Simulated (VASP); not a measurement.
# Co (P6_3/mmc) in VASP: single point with PBE

Aim: the single point of Co with PBE.

Everything below comes from runs of VASP 6.6.1. Logs are shortened: lines on timing, memory, paths and dates and some standing lists are left out, and cuts for length are marked.

### Step 1. The cell of the first run

It takes space group P6_3/mmc (No. 194, hexagonal). Conventional cell: a = 2.500 Å, b = 2.500 Å, c = 4.040 Å, α = 90.00°, β = 90.00°, γ = 120.00°. Co (site symmetry -6m2) has 12 Co at 2.48 to 2.50 Å within 3.3 Å.

### Step 2. Single point, PBE, collinear spin, zero start

The input, INCAR:

```
  ALGO = Normal
  EDIFF = 1E-6
  ENCUT = 600
  GGA = PE
  GGA_COMPAT = False
  ISIF = 2
  ISMEAR = -5
  ISPIN = 2
  LASPH = True
  LCHARG = False
  LMAXMIX = 4
  LORBIT = 11
  LREAL = False
  LWAVE = False
  MAGMOM = 0 0
  NBANDS = 20
  NELM = 200
  PREC = Accurate
  SIGMA = 0.05
```

The input, KPOINTS:

```
k-points
0
Gamma
  9 9 6
```

The input, POSCAR:

```
Co
1.0
    2.5000000000      0.0000000000      0.0000000000
   -1.2500000000      2.1650635095      0.0000000000
    0.0000000000      0.0000000000      4.0400000000
Co
2
Direct
    0.3333333330      0.6666666670      0.2500000000
    0.6666666670      0.3333333330      0.7500000000
```

Potentials or basis: VASP PAW PBE potentials, release 64 (Co).

Launch:

```
cat potpaw_PBE.64/Co/POTCAR > POTCAR
mpirun -np 1 vasp_std > vasp.out
```

OUTCAR:

```text
EDIFF = 1E-6
   ENCUT = 600
   GGA = PE
   ISIF = 2
   ISMEAR = -5
   ISPIN = 2
   LASPH = True
   LORBIT = 11
   LREAL = False
   NELM = 200
   PREC = Accurate

 ion  position               nearest neighbor table
   1  0.333  0.667  0.250-   2 2.48   2 2.48   2 2.48   2 2.48   2 2.48   2 2.48
   2  0.667  0.333  0.750-   1 2.48   1 2.48   1 2.48   1 2.48   1 2.48   1 2.48

  LATTYP: Found a hexagonal cell.
 ALAT       =     2.5000000000
 C/A-ratio  =     1.6160000000

  Lattice vectors:

 A1 = (   2.5000000000,   0.0000000000,   0.0000000000)
 A2 = (  -1.2500000000,   2.1650635095,   0.0000000000)
 A3 = (   0.0000000000,   0.0000000000,   4.0400000000)

Analysis of symmetry for initial positions (statically):
=====================================================================
 Subroutine PRICEL returns:
 Original cell was already a primitive cell.

 Routine SETGRP: Setting up the symmetry group for a
 hexagonal supercell.

 Subroutine GETGRP returns: Found 24 space group operations
 (whereof 12 operations were pure point group operations)
 out of a pool of 24 trial point group operations.

The static configuration has the point symmetry D_3d.
 The point group associated with its full space group is D_6h.

Analysis of symmetry for dynamics (positions and initial velocities):
=====================================================================
 Subroutine PRICEL returns:
 Original cell was already a primitive cell.

 Routine SETGRP: Setting up the symmetry group for a
 hexagonal supercell.

 Subroutine GETGRP returns: Found 24 space group operations
 (whereof 12 operations were pure point group operations)
 out of a pool of 24 trial point group operations.

The dynamic configuration has the point symmetry D_3d.
 The point group associated with its full space group is D_6h.

Analysis of structural, dynamic, and magnetic symmetry:
=====================================================================
 Subroutine PRICEL returns:
 Original cell was already a primitive cell.

 Routine SETGRP: Setting up the symmetry group for a
 hexagonal supercell.

 Subroutine GETGRP returns: Found 24 space group operations
 (whereof 12 operations were pure point group operations)
 out of a pool of 24 trial point group operations.

The overall configuration has the point symmetry D_3d.
 The point group associated with its full space group is D_6h.

 Subroutine INISYM returns: Found 24 space group operations
 (whereof 12 operations are pure point group operations),
 and found     1 'primitive' translations

----------------------------------------------------------------------------------------

                                     Primitive cell

  volume of cell :      21.8671

  direct lattice vectors                    reciprocal lattice vectors
     2.500000000  0.000000000  0.000000000     0.400000000  0.230940108  0.000000000
    -1.250000000  2.165063509  0.000000000     0.000000000  0.461880215  0.000000000
     0.000000000  0.000000000  4.040000000     0.000000000  0.000000000  0.247524752

  length of vectors
     2.500000000  2.500000000  4.040000000     0.461880215  0.461880215  0.247524752

  position of ions in fractional coordinates (direct lattice)
     0.333333333  0.666666667  0.250000000
     0.666666667  0.333333333  0.750000000

  ion indices of the primitive-cell ions
   primitive index   ion index
                 1           1
                 2           2

----------------------------------------------------------------------------------------

 KPOINTS: k-points

Automatic generation of k-mesh.
 Grid dimensions read from file:
 generate k-points for:    9    9    6

 Generating k-lattice:

  Cartesian coordinates                     Fractional coordinates (reciprocal lattice)
     0.044444444  0.025660012  0.000000000     0.111111111  0.000000000  0.000000000
     0.000000000  0.051320024  0.000000000     0.000000000  0.111111111  0.000000000
     0.000000000  0.000000000  0.041254125     0.000000000  0.000000000  0.166666667

  Length of vectors
     0.051320024  0.051320024  0.041254125

  Shift w.r.t. Gamma in fractional coordinates (k-lattice)
     0.000000000  0.000000000  0.000000000

 TETIRR: Found    492 inequivalent tetrahedra from     2916

 Subroutine IBZKPT returns following result:
 ===========================================

 Found     48 irreducible k-points:

 Following reciprocal coordinates:
            Coordinates               Weight
  0.000000  0.000000  0.000000      1.000000
  0.111111  0.000000  0.000000      6.000000
  0.222222  0.000000  0.000000      6.000000
  0.333333  0.000000  0.000000      6.000000
  0.444444  0.000000  0.000000      6.000000
  0.111111  0.111111  0.000000      6.000000
[... 16 lines left out ...]
  0.333333  0.222222  0.166667     24.000000
  0.333333  0.333333  0.166667      4.000000
 [... further k-points ...]
   k-points           NKPTS =     48   k-points in BZ     NKDIM =     48   number of bands    NBANDS=     20
   number of dos      NEDOS =    301   number of ions     NIONS =      2
   total plane-waves  NPLWV =  12800
   dimension x,y,z NGX =    20 NGY =   20 NGZ =   32
   dimension x,y,z NGXF=    40 NGYF=   40 NGZF=   64
   ions per type =               2
   NGX,Y,Z   is equivalent  to a cutoff of  13.30, 13.30, 13.17 a.u.
   NGXF,Y,Z  is equivalent  to a cutoff of  26.60, 26.60, 26.34 a.u.
 SYSTEM =  unknown system
   PREC   = accura    normal or accurate (medium, high low for compatibility)
   ISTART =      0    job   : 0-new  1-cont  2-samecut
   ICHARG =      2    charge: 1-file 2-atom 10-const
   ISPIN  =      2    spin polarized calculation?
   LNONCOLLINEAR =      F non collinear calculations
   LSORBIT =      F    spin-orbit coupling
   LASPH  =      T    aspherical Exc in radial PAW
   ENCUT  =  600.0 eV  44.10 Ry    6.64 a.u.   4.99  4.99  8.07*2*pi/ulx,y,z
   NELM   =    200;   NELMIN=  2; NELMDL= -5     # of ELM steps
   EDIFF  = 0.1E-05   stopping-criterion for ELM
   LREAL  =      F    real-space projection
   EDIFFG = 0.1E-04   stopping-criterion for IOM
   NSW    =      0    number of steps for IOM
   IBRION =     -1    ionic relax: 0-MD 1-quasi-New 2-CG
   NFREE  =      0    steps in history (QN), initial steepest desc. (CG)
   ISIF   =      2    stress and relaxation
   ISYM   =      2    0-nonsym 1-usesym 2-fastsym
   POTIM  = 0.5000    time-step for ionic-motion
   TEBEG  =    0.0;   TEEND  =   0.0 temperature during run
   PSTRESS=    0.0 pullay stress
   NELECT =      18.0000    total number of electrons
   NUPDOWN=      -1.0000    fix difference up-down
   EMIN   =  10.00;   EMAX   =-10.00  energy-range for DOS
   EFERMI =   0.00;   METHOD = LEGACY
   ISMEAR =    -5;   SIGMA  =   0.05  broadening in eV -4-tet -1-fermi 0-gaus
   EFERMI_NEDOS =   21; number of points for ismear=-14 and -15
   IALGO  =     38    algorithm
   IMIX   =      4    mixing-type and parameters
     AMIX     =   0.40;   BMIX     =  1.00
     AMIX_MAG =   1.60;   BMIX_MAG =  1.00
  volume/ion in A,a.u.               =      10.93        73.78
  Fermi-wavevector in a.u.,A,eV,Ry     =   1.534270  2.899349 32.027883  2.353983
  Thomas-Fermi vector in A             =   2.641221
   LORBIT       =     11    0 simple, 1 ext, 2 COOP (PROOUT), +10 PAW based schemes
   GGA     = PE    functional components
   LHFCALC =     F    Hartree Fock is set to
   AEXX    =    0.0000 exact exchange contribution
   IVDW    =     0    specifies the selected vdW correction
   LEPSILON=     F    determine dielectric tensor
   LRPA    =     F    only Hartree local field effects (RPA)
 spin polarized calculation
 Fermi weights with tetrahedron method with Bloechl corrections
  energy-cutoff  :      600.00
  volume of cell :       21.87
 maximum number of plane-waves:       756
 NGX is ok and might be reduce to    20

 number of electron      17.9999994 magnetization       0.0011752

 number of electron      17.9999994 magnetization      -0.0000262

 Free energy of the ion-electron system (eV)
  ---------------------------------------------------
  ext. energy  EPLUGINS =         0.00000000
  ---------------------------------------------------
  free energy    TOTEN  =       -13.57948251 eV

  energy without entropy =      -13.57948251  energy(sigma->0) =      -13.57948251

 E-fermi :  10.0476     XC(G=0): -13.3748

 val. band max:       10.2720204226   @ k =   0.4444   0.0000   0.3333
 cond. band min:       9.9522881551   @ k =   0.1111   0.0000   0.5000
 fundamental gap:     -0.3197322675
 Fermi energy:        10.0475621837

 spin component 1

 k-point     1 :       0.0000    0.0000    0.0000
  band No.  band energies     occupation
      1       1.2709      1.00000
      2       5.4864      1.00000
      3       8.2670      1.00000
      4       8.3130      1.00000
      5       8.3130      1.00000
      6       8.6441      1.00000
[... 12 lines left out ...]
     19      36.0022      0.00000
     20      36.0022      0.00000

 k-point     2 :       0.1111    0.0000    0.0000
  band No.  band energies     occupation
      1       1.6986      1.00000
      2       5.7500      1.00000
      3       7.9574      1.00000
      4       8.4878      1.00000
      5       8.4983      1.00000
      6       8.5180      1.00000
[... 12 lines left out ...]
     19      36.3006      0.00000
     20      39.3107      0.00000
[... 465 lines left out ...]
      3       6.6974      1.00000
      4       7.1174      1.00000
      5       7.9380      1.00000
      6       8.2072      1.00000
[... 12 lines left out ...]
     19      31.0293      0.00000
     20      39.7089      0.00000

 k-point    24 :       0.3333    0.3333    0.1667
  band No.  band energies     occupation
      1       6.5559      1.00000
      2       6.7936      1.00000
      3       6.7936      1.00000
      4       7.0349      1.00000
      5       7.9312      1.00000
      6       7.9312      1.00000
[... 12 lines left out ...]
     19      28.0026      0.00000
     20      41.8054      0.00000

 [... further k-points ...]

 spin component 2

 k-point     1 :       0.0000    0.0000    0.0000
  band No.  band energies     occupation
      1       1.2709      1.00000
      2       5.4864      1.00000
      3       8.2670      1.00000
      4       8.3130      1.00000
      5       8.3130      1.00000
      6       8.6441      1.00000
[... 12 lines left out ...]
     19      36.0022      0.00000
     20      36.0022      0.00000

 k-point     2 :       0.1111    0.0000    0.0000
  band No.  band energies     occupation
      1       1.6985      1.00000
      2       5.7500      1.00000
      3       7.9574      1.00000
      4       8.4878      1.00000
      5       8.4983      1.00000
      6       8.5180      1.00000
[... 12 lines left out ...]
     19      36.3005      0.00000
     20      39.3106      0.00000
[... 465 lines left out ...]
      3       6.6974      1.00000
      4       7.1174      1.00000
      5       7.9380      1.00000
      6       8.2072      1.00000
[... 12 lines left out ...]
     19      31.0293      0.00000
     20      39.7089      0.00000

 k-point    24 :       0.3333    0.3333    0.1667
  band No.  band energies     occupation
      1       6.5559      1.00000
      2       6.7936      1.00000
      3       6.7936      1.00000
      4       7.0349      1.00000
      5       7.9311      1.00000
      6       7.9311      1.00000
[... 12 lines left out ...]
     19      28.0026      0.00000
     20      41.8054      0.00000

 [... further k-points ...]

------------------------ aborting loop because EDIFF is reached ----------------------------------------

  FORCE on cell =-STRESS in cart. coord.  units (eV):
  Direction    XX          YY          ZZ          XY          YZ          ZX
  --------------------------------------------------------------------------------------
  -------------------------------------------------------------------------------------
  Total       -1.8002549     -1.8002549     -1.8483928      0.0000000      0.0000000     -0.0000000
  in kB     -131.9023588   -131.9023588   -135.4293649      0.0000000      0.0000000     -0.0000000
  external PRESSURE =    -133.0780275 kB  Pullay stress =       0.0000000 kB

 VOLUME and BASIS-vectors are now :
 -----------------------------------------------------------------------------
  energy-cutoff  :      600.00
  volume of cell :       21.87
      direct lattice vectors                 reciprocal lattice vectors
     2.500000000  0.000000000  0.000000000     0.400000000  0.230940108  0.000000000
    -1.250000000  2.165063509  0.000000000     0.000000000  0.461880215  0.000000000
     0.000000000  0.000000000  4.040000000     0.000000000  0.000000000  0.247524752

 POSITION                                       TOTAL-FORCE (eV/Angst)
 -----------------------------------------------------------------------------------
     -0.00000      1.44338      1.01000         0.000000      0.000000      0.000000
      1.25000      0.72169      3.03000        -0.000000     -0.000000      0.000000
 -----------------------------------------------------------------------------------
    total drift:                               -0.000000      0.000000     -0.000000

  FREE ENERGIE OF THE ION-ELECTRON SYSTEM (eV)
  ---------------------------------------------------
  free  energy   TOTEN  =       -13.5794825119 eV

  energy  without entropy=      -13.5794825119  energy(sigma->0) =      -13.57948251

 total charge

# of ion       s       p       d       tot
------------------------------------------
    1        0.478   0.505   7.275   8.258
    2        0.478   0.505   7.275   8.258
--------------------------------------------------
tot          0.955   1.010  14.550  16.515

 magnetization (x)

# of ion       s       p       d       tot
------------------------------------------
    1       -0.000  -0.000   0.000   0.000
    2       -0.000  -0.000   0.000   0.000
--------------------------------------------------
tot         -0.000  -0.000   0.000   0.000
```

Wall time 44 s (1 thread of Intel Xeon (Emerald Rapids), shared host); peak memory 0.17 GiB.

What came out:

- Free energy: -13.5795 eV
- Pressure: -13.3 GPa
- Band gap on the k mesh: zero (filled and empty bands overlap)
- Net moment: 0.00 μB per cell
- Valence electrons inside the program's atomic spheres: Co 8.26

Caveat: the cell stands under tension; no moment was typed at the start, so none could form; tetrahedron occupations give inexact forces and stress in metals.
